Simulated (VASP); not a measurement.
# InF (Pm-3m) in VASP: single point with LDA

Aim: the single point of InF with LDA.

All numbers are computed with VASP 6.6.1; they aren't measurements. Logs are shortened: lines on timing, memory, paths and dates and some standing lists are left out, and cuts for length are marked.

## Step 1: The cell of the first run

The structure is cubic, space group Pm-3m (No. 221). The conventional cell has a = 3.084 Å, b = 3.084 Å, c = 3.084 Å, α = 90.00°, β = 90.00°, γ = 90.00°. In (site symmetry m-3m) has 8 F at 2.67 Å and 6 In at 3.08 Å within 3.5 Å. F (site symmetry m-3m) has 8 In at 2.67 Å and 6 F at 3.08 Å within 3.5 Å.

## Step 2: Single point, LDA

File INCAR:

```
SYSTEM = InF
PREC     = Accurate       ! precision mode
ENCUT    = 600            ! plane-wave cutoff, eV
EDIFF    = 1E-6           ! SCF threshold, eV
ISMEAR   = -1             ! smearing method
SIGMA    = 0.15           ! smearing width, eV
LREAL    = .FALSE.        ! projectors in reciprocal space
LASPH    = .TRUE.         ! aspherical terms in the spheres
NELM     = 120            ! most SCF steps
ALGO     = Normal         ! electronic algorithm
ISIF     = 2              ! what is computed and relaxed
LWAVE    = .FALSE.        ! write WAVECAR
LCHARG   = .TRUE.         ! write CHGCAR
GGA      = CA             ! functional
LELF     = .TRUE.         ! ELF
LVHAR    = .TRUE.       
NBANDS   = 17             ! bands
GGA_COMPAT= .FALSE.
```

File KPOINTS:

```
regular mesh
0
G
  14 14 14
  0 0 0
```

File POSCAR:

```
InF
1.0
    3.0840000000      0.0000000000      0.0000000000
    0.0000000000      3.0840000000      0.0000000000
    0.0000000000      0.0000000000      3.0840000000
In F
1 1
Direct
    0.0000000000      0.0000000000      0.0000000000
    0.5000000000      0.5000000000      0.5000000000
```

Potentials or basis: VASP PAW LDA potentials, release 64 (In_d, F).

Run with:

```
> cat potpaw_LDA.64/In_d/POTCAR potpaw_LDA.64/F/POTCAR > POTCAR
> mpirun -np 1 vasp_std > vasp.out
```

OUTCAR:

```text
SYSTEM = InF
   PREC = Accurate
   ENCUT = 600
   EDIFF = 1E-6
   ISMEAR = -1
   LREAL = .FALSE.
   LASPH = .TRUE.
   NELM = 120
   ISIF = 2
   GGA = CA

 ion  position               nearest neighbor table
   1  0.000  0.000  0.000-   2 2.67   2 2.67   2 2.67   2 2.67   2 2.67   2 2.67   2 2.67   2 2.67

   2  0.500  0.500  0.500-   1 2.67   1 2.67   1 2.67   1 2.67   1 2.67   1 2.67   1 2.67   1 2.67

  LATTYP: Found a simple cubic cell.
 ALAT       =     3.0840000000

  Lattice vectors:

 A1 = (   3.0840000000,   0.0000000000,   0.0000000000)
 A2 = (   0.0000000000,   3.0840000000,   0.0000000000)
 A3 = (   0.0000000000,   0.0000000000,   3.0840000000)

Analysis of symmetry for initial positions (statically):
=====================================================================
 Subroutine PRICEL returns:
 Original cell was already a primitive cell.

 Routine SETGRP: Setting up the symmetry group for a
 simple cubic supercell.

 Subroutine GETGRP returns: Found 48 space group operations
 (whereof 48 operations were pure point group operations)
 out of a pool of 48 trial point group operations.

The static configuration has the point symmetry O_h .

Analysis of symmetry for dynamics (positions and initial velocities):
=====================================================================
 Subroutine PRICEL returns:
 Original cell was already a primitive cell.

 Routine SETGRP: Setting up the symmetry group for a
 simple cubic supercell.

 Subroutine GETGRP returns: Found 48 space group operations
 (whereof 48 operations were pure point group operations)
 out of a pool of 48 trial point group operations.

The dynamic configuration has the point symmetry O_h .

 Subroutine INISYM returns: Found 48 space group operations
 (whereof 48 operations are pure point group operations),
 and found     1 'primitive' translations

----------------------------------------------------------------------------------------

                                     Primitive cell

  volume of cell :      29.3321

  direct lattice vectors                    reciprocal lattice vectors
     3.084000000  0.000000000  0.000000000     0.324254215  0.000000000  0.000000000
     0.000000000  3.084000000  0.000000000     0.000000000  0.324254215  0.000000000
     0.000000000  0.000000000  3.084000000     0.000000000  0.000000000  0.324254215

  length of vectors
     3.084000000  3.084000000  3.084000000     0.324254215  0.324254215  0.324254215

  position of ions in fractional coordinates (direct lattice)
     0.000000000  0.000000000  0.000000000
     0.500000000  0.500000000  0.500000000

  ion indices of the primitive-cell ions
   primitive index   ion index
                 1           1
                 2           2

----------------------------------------------------------------------------------------

 KPOINTS: regular mesh

Automatic generation of k-mesh.
 Grid dimensions read from file:
 generate k-points for:   14   14   14

 Generating k-lattice:

  Cartesian coordinates                     Fractional coordinates (reciprocal lattice)
     0.023161015  0.000000000  0.000000000     0.071428571  0.000000000  0.000000000
     0.000000000  0.023161015  0.000000000     0.000000000  0.071428571  0.000000000
     0.000000000  0.000000000  0.023161015     0.000000000  0.000000000  0.071428571

  Length of vectors
     0.023161015  0.023161015  0.023161015

  Shift w.r.t. Gamma in fractional coordinates (k-lattice)
     0.000000000  0.000000000  0.000000000

 Subroutine IBZKPT returns following result:
 ===========================================

 Found    120 irreducible k-points:

 Following reciprocal coordinates:
            Coordinates               Weight
  0.000000  0.000000  0.000000      1.000000
  0.071429  0.000000  0.000000      6.000000
  0.142857  0.000000  0.000000      6.000000
  0.214286  0.000000  0.000000      6.000000
  0.285714  0.000000  0.000000      6.000000
  0.357143  0.000000  0.000000      6.000000
[... 16 lines left out ...]
  0.285714  0.214286  0.000000     24.000000
  0.357143  0.214286  0.000000     24.000000
 [... further k-points ...]
   k-points           NKPTS =    120   k-points in BZ     NKDIM =    120   number of bands    NBANDS=     17
   number of dos      NEDOS =    301   number of ions     NIONS =      2
   total plane-waves  NPLWV =  21952
   dimension x,y,z NGX =    28 NGY =   28 NGZ =   28
   dimension x,y,z NGXF=    56 NGYF=   56 NGZF=   56
   ions per type =               1   1
   NGX,Y,Z   is equivalent  to a cutoff of  15.09, 15.09, 15.09 a.u.
   NGXF,Y,Z  is equivalent  to a cutoff of  30.19, 30.19, 30.19 a.u.
 SYSTEM =  InF
   PREC   = accura    normal or accurate (medium, high low for compatibility)
   ISTART =      0    job   : 0-new  1-cont  2-samecut
   ICHARG =      2    charge: 1-file 2-atom 10-const
   ISPIN  =      1    spin polarized calculation?
   LNONCOLLINEAR =      F non collinear calculations
   LSORBIT =      F    spin-orbit coupling
   LASPH  =      T    aspherical Exc in radial PAW
   ENCUT  =  600.0 eV  44.10 Ry    6.64 a.u.   6.16  6.16  6.16*2*pi/ulx,y,z
   NELM   =    120;   NELMIN=  2; NELMDL= -5     # of ELM steps
   EDIFF  = 0.1E-05   stopping-criterion for ELM
   LREAL  =      F    real-space projection
   EDIFFG = 0.1E-04   stopping-criterion for IOM
   NSW    =      0    number of steps for IOM
   IBRION =     -1    ionic relax: 0-MD 1-quasi-New 2-CG
   NFREE  =      0    steps in history (QN), initial steepest desc. (CG)
   ISIF   =      2    stress and relaxation
   ISYM   =      2    0-nonsym 1-usesym 2-fastsym
   POTIM  = 0.5000    time-step for ionic-motion
   TEBEG  =    0.0;   TEEND  =   0.0 temperature during run
   PSTRESS=    0.0 pullay stress
   NELECT =      20.0000    total number of electrons
   NUPDOWN=      -1.0000    fix difference up-down
   EMIN   =  10.00;   EMAX   =-10.00  energy-range for DOS
   EFERMI =   0.00;   METHOD = LEGACY
   ISMEAR =    -1;   SIGMA  =   0.15  broadening in eV -4-tet -1-fermi 0-gaus
   EFERMI_NEDOS =   21; number of points for ismear=-14 and -15
   IALGO  =     38    algorithm
   IMIX   =      4    mixing-type and parameters
     AMIX     =   0.40;   BMIX     =  1.00
     AMIX_MAG =   1.60;   BMIX_MAG =  1.00
  volume/ion in A,a.u.               =      14.67        98.97
  Fermi-wavevector in a.u.,A,eV,Ry     =   1.440911  2.722927 28.248746  2.076224
  Thomas-Fermi vector in A             =   2.559602
   LORBIT       =      0    0 simple, 1 ext, 2 COOP (PROOUT), +10 PAW based schemes
   GGA     = CA    functional components
   LHFCALC =     F    Hartree Fock is set to
   AEXX    =    0.0000 exact exchange contribution
   IVDW    =     0    specifies the selected vdW correction
   LEPSILON=     F    determine dielectric tensor
   LRPA    =     F    only Hartree local field effects (RPA)
 non-spin polarized calculation
  energy-cutoff  :      600.00
  volume of cell :       29.33
 maximum number of plane-waves:       996
 NGX is ok and might be reduce to    28

 number of electron      19.9999998 magnetization

 Free energy of the ion-electron system (eV)
  ---------------------------------------------------
  ext. energy  EPLUGINS =         0.00000000
  ---------------------------------------------------
  free energy    TOTEN  =        -8.31615951 eV

  energy without entropy =       -8.30796445  energy(sigma->0) =       -8.31206198

 E-fermi :   7.4725     XC(G=0): -11.6287

 val. band max:        7.4097383004   @ k =   0.5000   0.5000   0.3571
 cond. band min:       7.5639633780   @ k =   0.5000   0.1429   0.0000
 fundamental gap:      0.1542250776
 Fermi energy:         7.4725143574

 k-point     1 :       0.0000    0.0000    0.0000
  band No.  band energies     occupation
      1     -15.9762      2.00000
      2      -7.2110      2.00000
      3      -7.2110      2.00000
      4      -6.5116      2.00000
      5      -6.5116      2.00000
      6      -6.5116      2.00000
[... 9 lines left out ...]
     16      27.5390      0.00000
     17      28.1376      0.00000

 k-point     2 :       0.0714    0.0000    0.0000
  band No.  band energies     occupation
      1     -15.9653      2.00000
      2      -7.2087      2.00000
      3      -7.1879      2.00000
      4      -6.5233      2.00000
      5      -6.5233      2.00000
      6      -6.5107      2.00000
[... 9 lines left out ...]
     16      27.3576      0.00000
     17      27.8250      0.00000

 k-point     3 :       0.1429    0.0000    0.0000
  band No.  band energies     occupation
      1     -15.9342      2.00000
      2      -7.2022      2.00000
      3      -7.1239      2.00000
      4      -6.5557      2.00000
      5      -6.5557      2.00000
      6      -6.5082      2.00000
[... 9 lines left out ...]
     16      25.9652      0.00000
     17      27.2161      0.00000

 k-point     4 :       0.2143    0.0000    0.0000
  band No.  band energies     occupation
      1     -15.8888      2.00000
      2      -7.1928      2.00000
      3      -7.0335      2.00000
      4      -6.6020      2.00000
      5      -6.6020      2.00000
      6      -6.5045      2.00000
[... 9 lines left out ...]
     16      24.5702      0.00000
     17      26.6481      0.00000
[... 343 lines left out ...]
      1     -15.8172      2.00000
      2      -7.1017      2.00000
      3      -6.9096      2.00000
      4      -6.6688      2.00000
      5      -6.5996      2.00000
      6      -6.5764      2.00000
[... 9 lines left out ...]
     16      23.7218      0.00000
     17      25.7593      0.00000

 k-point    23 :       0.2857    0.2143    0.0000
  band No.  band energies     occupation
      1     -15.7756      2.00000
      2      -7.0782      2.00000
      3      -6.8125      2.00000
      4      -6.7054      2.00000
      5      -6.6372      2.00000
      6      -6.5777      2.00000
[... 9 lines left out ...]
     16      24.8267      0.00000
     17      25.4315      0.00000

 k-point    24 :       0.3571    0.2143    0.0000
  band No.  band energies     occupation
      1     -15.7377      2.00000
      2      -7.0621      2.00000
      3      -6.7411      2.00000
      4      -6.7185      2.00000
      5      -6.6775      2.00000
      6      -6.5720      2.00000
[... 9 lines left out ...]
     16      24.7519      0.00000
     17      25.2447      0.00000

 [... further k-points ...]

------------------------ aborting loop because EDIFF is reached ----------------------------------------

  FORCE on cell =-STRESS in cart. coord.  units (eV):
  Direction    XX          YY          ZZ          XY          YZ          ZX
  --------------------------------------------------------------------------------------
  -------------------------------------------------------------------------------------
  Total        1.8386662      1.8386662      1.8386662     -0.0000000     -0.0000000      0.0000000
  in kB      100.4315988    100.4315988    100.4315988     -0.0000000     -0.0000000      0.0000000
  external PRESSURE =     100.4315988 kB  Pullay stress =       0.0000000 kB

 VOLUME and BASIS-vectors are now :
 -----------------------------------------------------------------------------
  energy-cutoff  :      600.00
  volume of cell :       29.33
      direct lattice vectors                 reciprocal lattice vectors
     3.084000000  0.000000000  0.000000000     0.324254215  0.000000000  0.000000000
     0.000000000  3.084000000  0.000000000     0.000000000  0.324254215  0.000000000
     0.000000000  0.000000000  3.084000000     0.000000000  0.000000000  0.324254215

 POSITION                                       TOTAL-FORCE (eV/Angst)
 -----------------------------------------------------------------------------------
      0.00000      0.00000      0.00000         0.000000      0.000000      0.000000
      1.54200      1.54200      1.54200         0.000000      0.000000      0.000000
 -----------------------------------------------------------------------------------
    total drift:                               -0.000000      0.000000      0.000000

  FREE ENERGIE OF THE ION-ELECTRON SYSTEM (eV)
  ---------------------------------------------------
  free  energy   TOTEN  =        -8.3161595080 eV

  energy  without entropy=       -8.3079644462  energy(sigma->0) =       -8.31206198
```

Run time: 69 s. Hardware: 1 thread of Intel Xeon (Emerald Rapids), shared host; peak memory 0.19 GiB.

Results:

| Quantity | Value |
| --- | --- |
| Free energy | -8.3162 eV |
| Pressure | 10.0 GPa |
| Band gap on the k mesh | zero (bands 10 and 11 overlap by 2.36 eV) |

Caveat: the cell stands under pressure; spin-orbit coupling is left out, which moves the levels of the heavy elements.

The gap in the log of VASP goes by the Fermi energy; the results here count the filled bands.